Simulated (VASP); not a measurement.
# Os (Fd-3m) in VASP: electric field gradients with LDA

Aim: the electric field gradients of Os with LDA.

Program: VASP 6.6.1. These are calculated values, not measurements. Logs are shortened: lines on timing, memory, paths and dates and some standing lists are left out, and cuts for length are marked.

**1. The cell of the first run**

Symmetry: Fd-3m, No. 227, cubic system. The conventional cell has a = 5.557 Å, b = 5.557 Å, c = 5.557 Å, α = 90.00°, β = 90.00°, γ = 90.00°. Within 3.2 Å of Os (site symmetry -43m) lie 4 Os at 2.41 Å.

This isn't the form of Os at room conditions, which is hcp.

**2. Electric field gradients, LDA**

File INCAR:

```
PREC     = Accurate       # precision mode
ENCUT    = 520            # plane-wave cutoff, eV
EDIFF    = 1E-8           # SCF threshold, eV
ISMEAR   = -1             # smearing method
SIGMA    = 0.08           # smearing width, eV
LREAL    = F              # projectors in reciprocal space
LASPH    = T              # aspherical terms in the spheres
NELM     = 120            # most SCF steps
ALGO     = Normal         # electronic algorithm
ISIF     = 2              # what is computed and relaxed
LWAVE    = F              # write WAVECAR
LCHARG   = F              # write CHGCAR
GGA      = CA             # functional
LEFG     = T            
NBANDS   = 15             # bands
GGA_COMPAT= F
```

File KPOINTS:

```
regular mesh
0
Gamma
  10 10 10
```

File POSCAR:

```
Os
1.0
    0.0000000000      2.7782513531      2.7782513531
    2.7782513531      0.0000000000      2.7782513531
    2.7782513531      2.7782513531      0.0000000000
Os
2
Direct
    0.0000000000      0.0000000000      0.0000000000
    0.2500000000      0.2500000000      0.2500000000
```

Potentials or basis: VASP PAW LDA potentials, release 64 (Os).

Run with:

```console
$ cat potpaw_LDA.64/Os/POTCAR > POTCAR
$ mpirun -np 1 vasp_std > vasp.out
```

OUTCAR:

```text
PREC = Accurate
   ENCUT = 520
   EDIFF = 1E-8
   ISMEAR = -1
   LREAL = F
   LASPH = T
   NELM = 120
   ISIF = 2
   GGA = CA

 ion  position               nearest neighbor table
   1  0.000  0.000  0.000-   2 2.41   2 2.41   2 2.41   2 2.41
   2  0.250  0.250  0.250-   1 2.41   1 2.41   1 2.41   1 2.41

  LATTYP: Found a face centered cubic cell.
 ALAT       =     5.5565027062

  Lattice vectors:

 A1 = (   0.0000000000,   2.7782513531,   2.7782513531)
 A2 = (   2.7782513531,   0.0000000000,   2.7782513531)
 A3 = (   2.7782513531,   2.7782513531,   0.0000000000)

Analysis of symmetry for initial positions (statically):
=====================================================================
 Subroutine PRICEL returns:
 Original cell was already a primitive cell.

 Routine SETGRP: Setting up the symmetry group for a
 face centered cubic supercell.

 Subroutine GETGRP returns: Found 48 space group operations
 (whereof 24 operations were pure point group operations)
 out of a pool of 48 trial point group operations.

The static configuration has the point symmetry T_d .
 The point group associated with its full space group is O_h .

Analysis of symmetry for dynamics (positions and initial velocities):
=====================================================================
 Subroutine PRICEL returns:
 Original cell was already a primitive cell.

 Routine SETGRP: Setting up the symmetry group for a
 face centered cubic supercell.

 Subroutine GETGRP returns: Found 48 space group operations
 (whereof 24 operations were pure point group operations)
 out of a pool of 48 trial point group operations.

The dynamic configuration has the point symmetry T_d .
 The point group associated with its full space group is O_h .

 Subroutine INISYM returns: Found 48 space group operations
 (whereof 24 operations are pure point group operations),
 and found     1 'primitive' translations

----------------------------------------------------------------------------------------

                                     Primitive cell

  volume of cell :      42.8889

  direct lattice vectors                    reciprocal lattice vectors
[... 138 lines left out ...]
 cond. band min:       4.2599195767   @ k =   0.4000   0.2000   0.0000
 fundamental gap:      0.0577072989
 Fermi energy:         4.2055007896

 k-point     1 :       0.0000    0.0000    0.0000
  band No.  band energies     occupation
      1      -3.3080      2.00000
      2       0.0580      2.00000
      3       0.0580      2.00000
      4       0.6666      2.00000
      5       0.6666      2.00000
      6       0.6666      2.00000
      7       3.6321      1.99846
      8       3.6321      1.99846
      9       3.6321      1.99846
     10       6.7051      0.00000
     11       6.7051      0.00000
     12      15.4219      0.00000
     13      15.5489      0.00000
     14      17.0401      0.00000
[... 401 lines left out ...]
      2      -0.5502      2.00000
      3       0.1751      2.00000
      4       0.5074      2.00000
      5       0.9964      2.00000
      6       1.4756      2.00000
      7       2.0812      2.00000
      8       4.4046      0.15337
      9       5.0325      0.00006
     10       5.3354      0.00000
     11       7.0210      0.00000
     12       9.4532      0.00000
     13      10.4228      0.00000
     14      10.5790      0.00000
     15      14.7373      0.00000

 [... further k-points ...]

------------------------ aborting loop because EDIFF is reached ----------------------------------------

  FORCE on cell =-STRESS in cart. coord.  units (eV):
  Direction    XX          YY          ZZ          XY          YZ          ZX
  --------------------------------------------------------------------------------------
  -------------------------------------------------------------------------------------
  Total       -2.8864714     -2.8864714     -2.8864714      0.0000000     -0.0000000      0.0000000
  in kB     -107.8284211   -107.8284211   -107.8284211      0.0000000     -0.0000000      0.0000000
  external PRESSURE =    -107.8284211 kB  Pullay stress =       0.0000000 kB

 VOLUME and BASIS-vectors are now :
 -----------------------------------------------------------------------------
  energy-cutoff  :      520.00
  volume of cell :       42.89
      direct lattice vectors                 reciprocal lattice vectors
     0.000000000  2.778251353  2.778251353    -0.179969318  0.179969318  0.179969318
     2.778251353  0.000000000  2.778251353     0.179969318 -0.179969318  0.179969318
     2.778251353  2.778251353  0.000000000     0.179969318  0.179969318 -0.179969318

 POSITION                                       TOTAL-FORCE (eV/Angst)
 -----------------------------------------------------------------------------------
      0.00000      0.00000      0.00000         0.000000     -0.000000      0.000000
      1.38913      1.38913      1.38913        -0.000000      0.000000     -0.000000
 -----------------------------------------------------------------------------------
    total drift:                                0.000000     -0.000000      0.000000

  FREE ENERGIE OF THE ION-ELECTRON SYSTEM (eV)
  ---------------------------------------------------
  free  energy   TOTEN  =       -22.3583228248 eV

  energy  without entropy=      -22.3226279074  energy(sigma->0) =      -22.34047537

 Electric field gradients (V/A^2)
---------------------------------------------------------------------
 ion       V_xx      V_yy      V_zz      V_xy      V_xz      V_yz
---------------------------------------------------------------------
   1      -0.000    -0.000     0.000     0.000     0.000     0.000
   2      -0.000     0.000    -0.000     0.000     0.000     0.000
---------------------------------------------------------------------

 Electric field gradients after diagonalization (V/A^2)
 (convention: |V_zz| > |V_xx| > |V_yy|)
----------------------------------------------------------------------
 ion       V_xx      V_yy      V_zz     asymmetry (V_yy - V_xx)/ V_zz
----------------------------------------------------------------------
   1      -0.000    -0.000     0.000       0.000
   2      -0.000    -0.000     0.000       0.000
----------------------------------------------------------------------

           NMR quadrupolar parameters

 Cq : quadrupolar parameter    Cq=e*Q*V_zz/h
 eta: asymmetry parameters     (V_yy - V_xx)/ V_zz
 Q  : nuclear electric quadrupole moment in mb (millibarn)
----------------------------------------------------------------------
 ion       Cq(MHz)       eta       Q (mb)
----------------------------------------------------------------------
   1       0.000       0.000       1.000
   2       0.000       0.000       1.000
----------------------------------------------------------------------
```

It took 45 s on 1 thread of Intel Xeon 8481C, shared host; peak memory 0.16 GiB.

What came out:

* Free energy: -22.3583 eV
* Pressure: -10.8 GPa
* Band gap on the k mesh: zero (bands 8 and 9 overlap by 1.12 eV)
* Largest electric field gradient by atom: under 0.05 V/Å² on every atom

Levels at points of the mesh, in eV from the Fermi level:
```
           k point  band 6  band 7  band 8  band 9  band 10  band 11
(0.00, 0.00, 0.00)   -3.54   -0.57   -0.57   -0.57     2.50     2.50
(0.50, 0.00, 0.00)   -3.78   -1.45    0.37    0.37     1.79     1.79
(0.50, 0.50, 0.00)   -2.79   -1.28   -1.28    2.15     2.15     3.34
```

Caveat: the cell stands under tension; spin-orbit coupling is left out, which moves the levels of the heavy elements.

The gap in the log of VASP goes by the Fermi energy; the results here count the filled bands.